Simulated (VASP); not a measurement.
# Co (P6/mmm) in VASP: a series of runs, part 2 of 2

VASP 6.6.1. The steps go on from the part before.

## Step 4: Single point, PBE (9.73 Å³/atom)

This run uses another cell than the first one, of 9.73 Å³/atom.

The input, INCAR:

```
  PREC = Accurate
  ENCUT = 520
  EDIFF = 1E-7
  ISMEAR = -1
  SIGMA = 0.1
  LREAL = F
  LASPH = T
  NELM = 60
  ALGO = Normal
  ISIF = 2
  LWAVE = F
  LCHARG = F
  GGA = PE
  NBANDS = 20
```

The input, KPOINTS:

```
Automatic mesh
0
Gamma
  11 11 15
```

The input, POSCAR:

```
Co
1.0
    3.8024181560      0.0000000000      0.0000000000
   -1.9012090780      3.2929907189      0.0000000000
    0.0000000000      0.0000000000      2.3307223855
Co
3
Direct
    0.0000000000      0.0000000000      0.0000000000
    0.3333333333      0.6666666667      0.5000000000
    0.6666666667      0.3333333333      0.5000000000
```

Potentials or basis: VASP PAW PBE potentials, release 64 (Co).

Launch:

```sh
cat potpaw_PBE.64/Co/POTCAR > POTCAR
mpirun -np 1 vasp_std > vasp.out
```

OUTCAR:

```text
PREC = Accurate
   ENCUT = 520
   EDIFF = 1E-7
   ISMEAR = -1
   LREAL = F
   LASPH = T
   NELM = 60
   ISIF = 2
   GGA = PE

 ion  position               nearest neighbor table
   1  0.000  0.000  0.000-   2 2.49   3 2.49   2 2.49   3 2.49   2 2.49   2 2.49   3 2.49   3 2.49
                             3 2.49   3 2.49   2 2.49   2 2.49
   2  0.333  0.667  0.500-   3 2.20   3 2.20   3 2.20   1 2.49   1 2.49   1 2.49   1 2.49   1 2.49
                             1 2.49
   3  0.667  0.333  0.500-   2 2.20   2 2.20   2 2.20   1 2.49   1 2.49   1 2.49   1 2.49   1 2.49
                             1 2.49

  LATTYP: Found a hexagonal cell.
 ALAT       =     3.8024181560
 C/A-ratio  =     0.6129579362

  Lattice vectors:

 A1 = (   3.8024181560,   0.0000000000,   0.0000000000)
 A2 = (  -1.9012090780,   3.2929907189,   0.0000000000)
 A3 = (   0.0000000000,   0.0000000000,   2.3307223855)

Analysis of symmetry for initial positions (statically):
=====================================================================
 Subroutine PRICEL returns:
 Original cell was already a primitive cell.

 Routine SETGRP: Setting up the symmetry group for a
 hexagonal supercell.

 Subroutine GETGRP returns: Found 24 space group operations
 (whereof 24 operations were pure point group operations)
 out of a pool of 24 trial point group operations.

The static configuration has the point symmetry D_6h.

Analysis of symmetry for dynamics (positions and initial velocities):
=====================================================================
 Subroutine PRICEL returns:
 Original cell was already a primitive cell.

 Routine SETGRP: Setting up the symmetry group for a
 hexagonal supercell.

 Subroutine GETGRP returns: Found 24 space group operations
 (whereof 24 operations were pure point group operations)
 out of a pool of 24 trial point group operations.

The dynamic configuration has the point symmetry D_6h.

 Subroutine INISYM returns: Found 24 space group operations
 (whereof 24 operations are pure point group operations),
 and found     1 'primitive' translations

----------------------------------------------------------------------------------------

                                     Primitive cell

  volume of cell :      29.1837

  direct lattice vectors                    reciprocal lattice vectors
     3.802418156  0.000000000  0.000000000     0.262990539  0.151837658  0.000000000
    -1.901209078  3.292990719  0.000000000     0.000000000  0.303675317  0.000000000
     0.000000000  0.000000000  2.330722386     0.000000000  0.000000000  0.429051528

  length of vectors
     3.802418156  3.802418156  2.330722386     0.303675317  0.303675317  0.429051528

  position of ions in fractional coordinates (direct lattice)
     0.000000000  0.000000000  0.000000000
     0.333333333  0.666666667  0.500000000
     0.666666667  0.333333333  0.500000000

  ion indices of the primitive-cell ions
   primitive index   ion index
                 1           1
                 2           2
                 3           3

----------------------------------------------------------------------------------------

 KPOINTS: Automatic mesh

Automatic generation of k-mesh.
 Grid dimensions read from file:
 generate k-points for:   11   11   15

 Generating k-lattice:

  Cartesian coordinates                     Fractional coordinates (reciprocal lattice)
     0.023908231  0.013803423  0.000000000     0.090909091  0.000000000  0.000000000
     0.000000000  0.027606847  0.000000000     0.000000000  0.090909091  0.000000000
     0.000000000  0.000000000  0.028603435     0.000000000  0.000000000  0.066666667

  Length of vectors
     0.027606847  0.027606847  0.028603435

  Shift w.r.t. Gamma in fractional coordinates (k-lattice)
     0.000000000  0.000000000  0.000000000

 Subroutine IBZKPT returns following result:
 ===========================================

 Found    128 irreducible k-points:

 Following reciprocal coordinates:
            Coordinates               Weight
  0.000000  0.000000  0.000000      1.000000
  0.090909 -0.000000  0.000000      6.000000
  0.181818  0.000000  0.000000      6.000000
  0.272727 -0.000000  0.000000      6.000000
  0.363636 -0.000000  0.000000      6.000000
  0.454545 -0.000000  0.000000      6.000000
[... 16 lines left out ...]
  0.090909  0.090909  0.066667     12.000000
  0.181818  0.090909  0.066667     24.000000
 [... further k-points ...]
   k-points           NKPTS =    128   k-points in BZ     NKDIM =    128   number of bands    NBANDS=     20
   number of dos      NEDOS =    301   number of ions     NIONS =      3
   total plane-waves  NPLWV =  14112
   dimension x,y,z NGX =    28 NGY =   28 NGZ =   18
   dimension x,y,z NGXF=    56 NGYF=   56 NGZF=   36
   ions per type =               3
   NGX,Y,Z   is equivalent  to a cutoff of  12.24, 12.24, 12.84 a.u.
   NGXF,Y,Z  is equivalent  to a cutoff of  24.48, 24.48, 25.68 a.u.
 SYSTEM =  unknown system
   PREC   = accura    normal or accurate (medium, high low for compatibility)
   ISTART =      0    job   : 0-new  1-cont  2-samecut
   ICHARG =      2    charge: 1-file 2-atom 10-const
   ISPIN  =      1    spin polarized calculation?
   LNONCOLLINEAR =      F non collinear calculations
   LSORBIT =      F    spin-orbit coupling
   LASPH  =      T    aspherical Exc in radial PAW
   ENCUT  =  520.0 eV  38.22 Ry    6.18 a.u.   7.07  7.07  4.33*2*pi/ulx,y,z
   NELM   =     60;   NELMIN=  2; NELMDL= -5     # of ELM steps
   EDIFF  = 0.1E-06   stopping-criterion for ELM
   LREAL  =      F    real-space projection
   EDIFFG = 0.1E-05   stopping-criterion for IOM
   NSW    =      0    number of steps for IOM
   IBRION =     -1    ionic relax: 0-MD 1-quasi-New 2-CG
   NFREE  =      0    steps in history (QN), initial steepest desc. (CG)
   ISIF   =      2    stress and relaxation
   ISYM   =      2    0-nonsym 1-usesym 2-fastsym
   POTIM  = 0.5000    time-step for ionic-motion
   TEBEG  =    0.0;   TEEND  =   0.0 temperature during run
   PSTRESS=    0.0 pullay stress
   NELECT =      27.0000    total number of electrons
   NUPDOWN=      -1.0000    fix difference up-down
   EMIN   =  10.00;   EMAX   =-10.00  energy-range for DOS
   EFERMI =   0.00;   METHOD = LEGACY
   ISMEAR =    -1;   SIGMA  =   0.10  broadening in eV -4-tet -1-fermi 0-gaus
   EFERMI_NEDOS =   21; number of points for ismear=-14 and -15
   IALGO  =     38    algorithm
   IMIX   =      4    mixing-type and parameters
     AMIX     =   0.40;   BMIX     =  1.00
     AMIX_MAG =   1.60;   BMIX_MAG =  1.00
  volume/ion in A,a.u.               =       9.73        65.65
  Fermi-wavevector in a.u.,A,eV,Ry     =   1.595202  3.014495 34.622344  2.544670
  Thomas-Fermi vector in A             =   2.693158
   LORBIT       =      0    0 simple, 1 ext, 2 COOP (PROOUT), +10 PAW based schemes
   GGA     = PE    functional components
   LHFCALC =     F    Hartree Fock is set to
   AEXX    =    0.0000 exact exchange contribution
   IVDW    =     0    specifies the selected vdW correction
   LEPSILON=     F    determine dielectric tensor
   LRPA    =     F    only Hartree local field effects (RPA)
 non-spin polarized calculation
  energy-cutoff  :      520.00
  volume of cell :       29.18
 maximum number of plane-waves:       797
   NGX = 15   NGY = 15   NGZ =  9

 number of electron      27.0000006 magnetization

 Free energy of the ion-electron system (eV)
  ---------------------------------------------------
  ext. energy  EPLUGINS =         0.00000000
  ---------------------------------------------------
  free energy    TOTEN  =       -20.01488811 eV

  energy without entropy =      -19.74279186  energy(sigma->0) =      -19.87883999

 E-fermi :  11.8888     XC(G=0): -14.0657

 val. band max:       11.8860622846   @ k =   0.4545   0.0909   0.1333
 cond. band min:      11.8889076137   @ k =   0.3636   0.0909   0.0667
 fundamental gap:      0.0028453291
 Fermi energy:        11.8887913514

 k-point     1 :       0.0000    0.0000    0.0000
  band No.  band energies     occupation
      1       2.3447      2.00000
      2       7.2295      2.00000
      3       8.6760      2.00000
      4       8.6760      2.00000
      5       8.6794      2.00000
      6       8.6794      2.00000
[... 12 lines left out ...]
     19      19.3964      0.00000
[... 513 lines left out ...]
      4       8.0415      2.00000
      5       8.7089      2.00000
      6       9.2197      2.00000
[... 12 lines left out ...]
     19      21.0708      0.00000
     20      22.7692      0.00000

 [... further k-points ...]

------------------------ aborting loop because EDIFF is reached ----------------------------------------

  FORCE on cell =-STRESS in cart. coord.  units (eV):
  Direction    XX          YY          ZZ          XY          YZ          ZX
  --------------------------------------------------------------------------------------
  -------------------------------------------------------------------------------------
  Total        4.2224314      4.2224314      4.0222646      0.0000000     -0.0000000     -0.0000000
  in kB      231.8100491    231.8100491    220.8209576      0.0000000     -0.0000000     -0.0000000
  external PRESSURE =     228.1470186 kB  Pullay stress =       0.0000000 kB

 VOLUME and BASIS-vectors are now :
 -----------------------------------------------------------------------------
  energy-cutoff  :      520.00
  volume of cell :       29.18
      direct lattice vectors                 reciprocal lattice vectors
     3.802418156  0.000000000  0.000000000     0.262990539  0.151837658  0.000000000
    -1.901209078  3.292990719  0.000000000     0.000000000  0.303675317  0.000000000
     0.000000000  0.000000000  2.330722386     0.000000000  0.000000000  0.429051528

 POSITION                                       TOTAL-FORCE (eV/Angst)
 -----------------------------------------------------------------------------------
      0.00000      0.00000      0.00000         0.000000      0.000000      0.000000
     -0.00000      2.19533      1.16536         0.000000      0.000000      0.000000
      1.90121      1.09766      1.16536        -0.000000      0.000000      0.000000
 -----------------------------------------------------------------------------------
    total drift:                                0.000000      0.000000     -0.000000

  FREE ENERGIE OF THE ION-ELECTRON SYSTEM (eV)
  ---------------------------------------------------
  free  energy   TOTEN  =       -20.0148881135 eV

  energy  without entropy=      -19.7427918604  energy(sigma->0) =      -19.87883999
```

OSZICAR:

```text
N       E                     dE             d eps       ncg     rms          rms(c)
DAV:   1     0.161771436703E+03    0.16177E+03   -0.11887E+04  5264   0.180E+03
DAV:   2    -0.164941390641E+02   -0.17827E+03   -0.16995E+03  5120   0.323E+02
DAV:   3    -0.234149616149E+02   -0.69208E+01   -0.66149E+01  5472   0.915E+01
DAV:   4    -0.235225200245E+02   -0.10756E+00   -0.10748E+00  7052   0.986E+00
DAV:   5    -0.235250352067E+02   -0.25152E-02   -0.25151E-02  6184   0.135E+00    0.195E+01
DAV:   6    -0.223968744105E+02    0.11282E+01   -0.35644E+01  5552   0.926E+01    0.191E+01
DAV:   7    -0.277532532578E+02   -0.53564E+01   -0.51896E+01  5792   0.150E+02    0.340E+01
DAV:   8    -0.200261808049E+02    0.77271E+01   -0.25207E+01  6024   0.651E+01    0.252E+00
DAV:   9    -0.200335109962E+02   -0.73302E-02   -0.56014E-01  5292   0.902E+00    0.133E+00
DAV:  10    -0.200157742203E+02    0.17737E-01   -0.29825E-02  6896   0.230E+00    0.438E-01
DAV:  11    -0.200148461534E+02    0.92807E-03   -0.50777E-03  5864   0.909E-01    0.226E-01
DAV:  12    -0.200149707403E+02   -0.12459E-03   -0.14449E-03  5712   0.625E-01    0.164E-01
DAV:  13    -0.200149090147E+02    0.61726E-04   -0.92659E-04  7348   0.440E-01    0.828E-02
DAV:  14    -0.200148880614E+02    0.20953E-04   -0.10423E-04  7784   0.145E-01    0.106E-02
DAV:  15    -0.200148874484E+02    0.61306E-06   -0.56782E-06  7212   0.321E-02    0.752E-03
DAV:  16    -0.200148882051E+02   -0.75669E-06   -0.20762E-06  5244   0.230E-02    0.442E-03
DAV:  17    -0.200148881135E+02    0.91577E-07   -0.30370E-07  2720   0.861E-03
   1 F= -.20014888E+02 E0= -.19878840E+02  d E =-.272096E+00
```

stdout:

```text
POSCAR found type information on POSCAR Co
 POSCAR found :  1 types and       3 ions
 scaLAPACK will be used
 LDA part: xc-table for (Slater+PW92), standard interpolation
 POSCAR, INCAR and KPOINTS ok, starting setup
 FFT: planning ... GRIDC
 FFT: planning ... GRID_SOFT
 FFT: planning ... GRID
 WAVECAR not read
 entering main loop
```

Wall time 2 min (1 thread of AMD EPYC 7R43 (Zen 3), shared host); peak memory 0.14 GiB.

Results:

* Free energy: -20.0149 eV
* Pressure: 22.8 GPa
* Band gap on the k mesh: zero (an odd number of electrons rules out a gap without spin polarisation)

Caveat: the cell stands under pressure; the run has no spin polarisation.

## Step 5: Single point, PBE (10.15 Å³/atom)

This run uses another cell than the first one, of 10.15 Å³/atom.

The input, INCAR:

```
PREC = Accurate
ENCUT = 520
EDIFF = 1E-6
ISMEAR = -1
SIGMA = 0.1
LREAL = False
LASPH = True
NELM = 60
ALGO = Normal
ISIF = 2
LWAVE = False
LCHARG = False
GGA = PE
NBANDS = 20
```

KPOINTS is that of step 4.

The input, POSCAR:

```
Co
1.0
    3.8567457553      0.0000000000      0.0000000000
   -1.9283728777      3.3400398000      0.0000000000
    0.0000000000      0.0000000000      2.3640229187
Co
3
Direct
    0.0000000000      0.0000000000      0.0000000000
    0.3333333333      0.6666666667      0.5000000000
    0.6666666667      0.3333333333      0.5000000000
```

Launch:

```sh
cat potpaw_PBE.64/Co/POTCAR > POTCAR
mpirun -np 1 vasp_std > vasp.out
```

Run time: 1.8 min. Hardware: 1 thread of AMD EPYC 7R43 (Zen 3), shared host; peak memory 0.15 GiB.

It converged, with:

| Property | Result |
| --- | --- |
| Free energy | -20.1412 eV |
| Pressure | 9.7 GPa |
| Band gap on the k mesh | zero (an odd number of electrons rules out a gap without spin polarisation) |

Stress tensor (GPa, compression positive):
```
9.79 0.00 0.00
0.00 9.79 0.00
0.00 0.00 9.47
```

Levels at points of the mesh, in eV from the Fermi level:
| k point | band 12 | band 13 | band 14 | band 15 | band 16 | band 17 |
| --- | --- | --- | --- | --- | --- | --- |
| (0.00, 0.00, 0.00) | -1.02 | -0.98 | -0.98 | 0.47 | 0.47 | 7.23 |

Caveat: the cell stands under pressure; the run has no spin polarisation.

## Step 6: Overview

| cell | k mesh | gap on the mesh (eV) | pressure (GPa) |
| --- | --- | --- | --- |
| a = 3.910, b = 3.910, c = 2.396 Å, angles 90.0, 90.0, 120.0°, 3 atoms | 9 × 9 × 13 | none | -0.8 |
| a = 3.746, b = 3.746, c = 2.296 Å, angles 90.0, 90.0, 120.0°, 3 atoms | 11 × 11 × 15 | none | 39.4 |
| a = 3.802, b = 3.802, c = 2.331 Å, angles 90.0, 90.0, 120.0°, 3 atoms | 11 × 11 × 15 | none | 22.8 |
| a = 3.857, b = 3.857, c = 2.364 Å, angles 90.0, 90.0, 120.0°, 3 atoms | 11 × 11 × 15 | none | 9.7 |

Alike in all rows: task single point; level PBE; potentials or basis VASP PAW PBE potentials, release 64 (Co); no spin polarisation; cutoff (eV) 520; smearing fermi-dirac 0.1 eV.

Caveats: the run has no spin polarisation; the cell stands under pressure (at least some runs).

Absolute energies hang on the potentials; compare differences alone.
